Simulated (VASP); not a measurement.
# Gd (Fm-3m) in VASP: single point with PBEsol+U

Aim: the single point of Gd with PBEsol+U.

Everything below comes from runs of VASP 6.6.1. Logs are shortened: lines on timing, memory, paths and dates and some standing lists are left out, and cuts for length are marked.

### Step 1. The cell of the first run

The structure is cubic, space group Fm-3m (No. 225). Conventional cell: a = 5.172 Å, b = 5.172 Å, c = 5.172 Å, α = 90.00°, β = 90.00°, γ = 90.00°. Within 4.8 Å of Gd (site symmetry m-3m) lie 12 Gd at 3.66 Å.

This isn't the form of Gd at room conditions, which is hcp.

### Step 2. Single point, PBEsol+U, collinear spin, antiferromagnetic start

File INCAR:

```
SYSTEM = Gd
PREC = Accurate
ENCUT = 600
EDIFF = 1E-6
ISMEAR = 0
SIGMA = 0.1
LREAL = .FALSE.
LASPH = .TRUE.
NELM = 200
ALGO = Normal
ISIF = 2
LWAVE = .FALSE.
LCHARG = .FALSE.
ISPIN = 2
MAGMOM = 7 -7
LORBIT = 11
LMAXMIX = 6
LDAU = .TRUE.
LDAUTYPE = 2
LDAUL = 3
LDAUU = 6
LDAUJ = 0
LDAUPRINT = 1
GGA = PS
NBANDS = 29
GGA_COMPAT = .FALSE.
```

File KPOINTS:

```
regular mesh
0
G
  6 6 4
  0 0 0
```

File POSCAR:

```
Gd
1.0
    0.0000000000      2.5858190860     -2.5858190860
    0.0000000000      2.5858190860      2.5858190860
    5.1716381710      0.0000000000      0.0000000000
Gd
2
Direct
    0.0000000000      0.0000000000      0.0000000000
    0.5000000000      0.5000000000      0.5000000000
```

Potentials or basis: VASP PAW PBE potentials, release 64 (Gd).

The run is started by

```console
$ cat potpaw_PBE.64/Gd/POTCAR > POTCAR
$ mpirun -np 1 vasp_std > vasp.out
```

OUTCAR:

```text
SYSTEM = Gd
   PREC = Accurate
   ENCUT = 600
   EDIFF = 1E-6
   ISMEAR = 0
   LREAL = .FALSE.
   LASPH = .TRUE.
   NELM = 200
   ISIF = 2
   ISPIN = 2
   LORBIT = 11
   GGA = PS

 ion  position               nearest neighbor table
   1  0.000  0.000  0.000-
   2  0.500  0.500  0.500-

  LATTYP: Found a simple tetragonal cell.
 ALAT       =     3.6569004213
 C/A-ratio  =     1.4142135621

  Lattice vectors:

 A1 = (   0.0000000000,   2.5858190860,  -2.5858190860)
 A2 = (   0.0000000000,   2.5858190860,   2.5858190860)
 A3 = (   5.1716381710,   0.0000000000,   0.0000000000)

Analysis of symmetry for initial positions (statically):
=====================================================================
 Subroutine PRICEL returns following result:

  LATTYP: Found a face centered cubic cell.
 ALAT       =     5.1716381715
[... 12 lines left out ...]
 Subroutine GETGRP returns: Found 16 space group operations
 (whereof 16 operations were pure point group operations)
 out of a pool of 16 trial point group operations.

The static configuration has the point symmetry D_4h.

Analysis of symmetry for dynamics (positions and initial velocities):
=====================================================================
 Subroutine PRICEL returns following result:

  LATTYP: Found a face centered cubic cell.
 ALAT       =     5.1716381715
[... 12 lines left out ...]
 Subroutine GETGRP returns: Found 16 space group operations
 (whereof 16 operations were pure point group operations)
 out of a pool of 16 trial point group operations.

The dynamic configuration has the point symmetry D_4h.

Analysis of structural, dynamic, and magnetic symmetry:
=====================================================================
[... 237 lines left out ...]
  o =  0.9897  v =  0.0000  0.0000  0.0000  0.0000  0.0000  0.0000  0.0000  0.0000  1.0000  0.0000 -0.0000 -0.0000 -0.0000 -0.0000      0.0000  0.0000  0.0000  0.0000  0.0000  0.0000  0.0000  0.0000  0.0000  0.0000  0.0000  0.0000  0.0000  0.0000
  o =  0.9897  v =  0.0000  0.0000  0.0000  0.0000  0.0000  0.0000  0.0000  0.5833  0.0000 -0.8123  0.0000  0.0000 -0.0000  0.0000      0.0000  0.0000  0.0000  0.0000  0.0000  0.0000  0.0000  0.0000  0.0000  0.0000  0.0000  0.0000  0.0000  0.0000
  o =  0.9897  v =  0.0000  0.0000  0.0000  0.0000  0.0000  0.0000  0.0000  0.0000 -0.0000  0.0000 -0.0363 -0.0000 -0.9993 -0.0000      0.0000  0.0000  0.0000  0.0000  0.0000  0.0000  0.0000  0.0000  0.0000  0.0000  0.0000  0.0000  0.0000  0.0000
  o =  0.9898  v =  0.0000  0.0000  0.0000  0.0000  0.0000  0.0000  0.0000  0.0000 -0.0000 -0.0000  0.0000 -0.7906  0.0000 -0.6124      0.0000  0.0000  0.0000  0.0000  0.0000  0.0000  0.0000  0.0000  0.0000  0.0000  0.0000  0.0000  0.0000  0.0000
  o =  0.9901  v =  0.0000  0.0000  0.0000  0.0000  0.0000  0.0000  0.0000  0.0000  0.0000 -0.0000 -0.0000  0.6124 -0.0000 -0.7906      0.0000  0.0000  0.0000  0.0000  0.0000  0.0000  0.0000  0.0000  0.0000  0.0000  0.0000  0.0000  0.0000  0.0000
  o =  0.9901  v =  0.0000  0.0000  0.0000  0.0000  0.0000  0.0000  0.0000  0.0000  0.0000  0.0000  0.9993  0.0000 -0.0363 -0.0000      0.0000  0.0000  0.0000  0.0000  0.0000  0.0000  0.0000  0.0000  0.0000  0.0000  0.0000  0.0000  0.0000  0.0000
  o =  0.9901  v =  0.0000  0.0000  0.0000  0.0000  0.0000  0.0000  0.0000 -0.8123  0.0000 -0.5833  0.0000  0.0000 -0.0000  0.0000      0.0000  0.0000  0.0000  0.0000  0.0000  0.0000  0.0000  0.0000  0.0000  0.0000  0.0000  0.0000  0.0000  0.0000

 number of electron      36.0000009 magnetization      -0.0000000

 Free energy of the ion-electron system (eV)
  ---------------------------------------------------
  ext. energy  EPLUGINS =         0.00000000
  ---------------------------------------------------
  free energy    TOTEN  =       -23.30869347 eV

  energy without entropy =      -23.29531906  energy(sigma->0) =      -23.30200626

 E-fermi :   2.6730     XC(G=0):  -9.9295

 val. band max:        2.6527088083   @ k =   0.3333   0.0000   0.2500
 cond. band min:       2.7381983658   @ k =   0.3333   0.1667   0.0000
 fundamental gap:      0.0854895575
 Fermi energy:         2.6729657326

 spin component 1

 k-point     1 :       0.0000    0.0000    0.0000
  band No.  band energies     occupation
      1     -42.7889      1.00000
      2     -39.5500      1.00000
      3     -20.1733      1.00000
      4     -19.9638      1.00000
      5     -19.9638      1.00000
      6     -17.8084      1.00000
[... 1529 lines left out ...]
     28       5.9187      0.00000
     29       6.0174      0.00000

 [... further k-points ...]

------------------------ aborting loop because EDIFF is reached ----------------------------------------

  FORCE on cell =-STRESS in cart. coord.  units (eV):
  Direction    XX          YY          ZZ          XY          YZ          ZX
  --------------------------------------------------------------------------------------
  -------------------------------------------------------------------------------------
  Total       -1.5006394     -1.5522442     -1.5522442      0.0000000      0.0000000     -0.0000000
  in kB      -34.7642236    -35.9597141    -35.9597141      0.0000000      0.0000000     -0.0000000
  external PRESSURE =     -35.5612172 kB  Pullay stress =       0.0000000 kB

 VOLUME and BASIS-vectors are now :
 -----------------------------------------------------------------------------
  energy-cutoff  :      600.00
  volume of cell :       69.16
      direct lattice vectors                 reciprocal lattice vectors
     0.000000000  2.585819086 -2.585819086     0.000000000  0.193362329 -0.193362329
     0.000000000  2.585819086  2.585819086     0.000000000  0.193362329  0.193362329
     5.171638171  0.000000000  0.000000000     0.193362329  0.000000000  0.000000000

 POSITION                                       TOTAL-FORCE (eV/Angst)
 -----------------------------------------------------------------------------------
      0.00000      0.00000      0.00000         0.000000      0.000000      0.000000
      2.58582      2.58582      0.00000        -0.000000     -0.000000     -0.000000
 -----------------------------------------------------------------------------------
    total drift:                                0.000000      0.000000      0.000000

  FREE ENERGIE OF THE ION-ELECTRON SYSTEM (eV)
  ---------------------------------------------------
  free  energy   TOTEN  =       -23.3086934654 eV

  energy  without entropy=      -23.2953190592  energy(sigma->0) =      -23.30200626

 total charge

# of ion       s       p       d       f       tot
--------------------------------------------------
    1        2.073   5.546   0.594   6.932  15.145
    2        2.073   5.546   0.594   6.932  15.145
--------------------------------------------------
tot          4.146  11.091   1.188  13.864  30.289

 magnetization (x)

# of ion       s       p       d       f       tot
--------------------------------------------------
    1        0.010  -0.073   0.180   6.916   7.033
    2       -0.010   0.073  -0.180  -6.916  -7.033
--------------------------------------------------
tot          0.000   0.000   0.000   0.000   0.000
```

stdout:

```text
POSCAR found type information on POSCAR Gd
 POSCAR found :  1 types and       2 ions
 scaLAPACK will be used
 -----------------------------------------------------------------------------
|                                                                             |
|                                                                             |
|     You enforced a specific xc type in the INCAR file but a different       |
|     I HOPE YOU KNOW WHAT YOU ARE DOING!                                     |
|                                                                             |
 -----------------------------------------------------------------------------

 LDA part: xc-table for (Slater+PW92), standard interpolation
 POSCAR, INCAR and KPOINTS ok, starting setup
 FFT: planning ... GRIDC
 FFT: planning ... GRID_SOFT
 FFT: planning ... GRID
 WAVECAR not read
 entering main loop
```

Run time: 4.6 min. Hardware: 1 thread of Intel Xeon (Emerald Rapids), shared host; peak memory 0.29 GiB.

Results:

* Free energy: -23.3087 eV
* Pressure: -3.6 GPa
* Band gap on the k mesh: zero (filled and empty bands overlap)
* Net moment: 0.00 μB per cell
* Site moments: Gd +7.03, -7.03 μB
* Valence electrons inside the program's atomic spheres: Gd 15.14

Eigenvalues of the final occupation matrices:
```
    site  spin  trace                         eigenvalues
site 1 f     1   6.93  0.99 0.99 0.99 0.99 0.99 0.99 0.99
site 1 f     2   0.01  0.00 0.00 0.00 0.00 0.00 0.00 0.00
site 2 f     1   0.01  0.00 0.00 0.00 0.00 0.00 0.00 0.00
site 2 f     2   6.93  0.99 0.99 0.99 0.99 0.99 0.99 0.99
```

Caveat: the cell stands under tension; the antiferromagnetic order is the one typed at the start, and another may lie lower; the PAW data sets were made with another functional, which shifts forces and pressure a little; spin-orbit coupling is left out, which moves the levels of the heavy elements.

The gap in the log of VASP goes by the Fermi energy; the results here count the filled bands.